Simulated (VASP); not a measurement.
Set up this calculation in VASP 6.6.1, as the native input.

```yaml
Task: single point
Functional: LDA
Potentials_or_basis: VASP PAW LDA potentials, release 64 (Ta_pv, N)
Cutoff: 600 eV
k_mesh: 8 × 8 × 8
Occupations: gaussian, width 0.1 eV
Spin: collinear spin
Starting_moments: "[1.0, 0.0] μB"
Dipole_correction: no
Further_INCAR_settings: ALGO = Normal; EDIFF = 1e-06; NBANDS = 19
```

The structure of TaN lies in POSCAR:

```
TaN
1.0
    0.0000000000      2.1790000000      2.1790000000
    2.1790000000      0.0000000000      2.1790000000
    2.1790000000      2.1790000000      0.0000000000
Ta N
1 1
Direct
    0.5000000000      0.5000000000      0.5000000000
    0.0000000000      0.0000000000      0.0000000000
```

One way to write it, as run:

INCAR

```
SYSTEM = TaN
PREC = Accurate
ENCUT = 600
EDIFF = 1E-6
ISMEAR = 0
SIGMA = 0.1
LREAL = .FALSE.
LASPH = .TRUE.
NELM = 200
ALGO = Normal
ISIF = 2
LWAVE = .FALSE.
LCHARG = .FALSE.
ISPIN = 2
MAGMOM = 1 0
LORBIT = 11
LMAXMIX = 4
NBANDS = 19
GGA_COMPAT = .FALSE.
```

KPOINTS

```
Automatic mesh
0
G
  8 8 8
  0 0 0
```

Potentials or basis: VASP PAW LDA potentials, release 64 (Ta_pv, N).

Run with:

```sh
$ cat potpaw_LDA.64/Ta_pv/POTCAR potpaw_LDA.64/N/POTCAR > POTCAR
$ mpirun -np 1 vasp_std > vasp.out
```

It gave:

```yaml
Pressure: -0.3 GPa
Band_gap_on_the_k_mesh: zero (filled and empty bands overlap)
Net_moment: 0.00 μB per cell
Valence_electrons_inside_the_program's_atomic_spheres: Ta 9.03; N 3.75
```

Caveat: spin-orbit coupling is left out, which moves the levels of the heavy elements.

Wall time 25 s on 1 thread of Intel Xeon 8481C (shared host), peak memory 0.17 GiB.
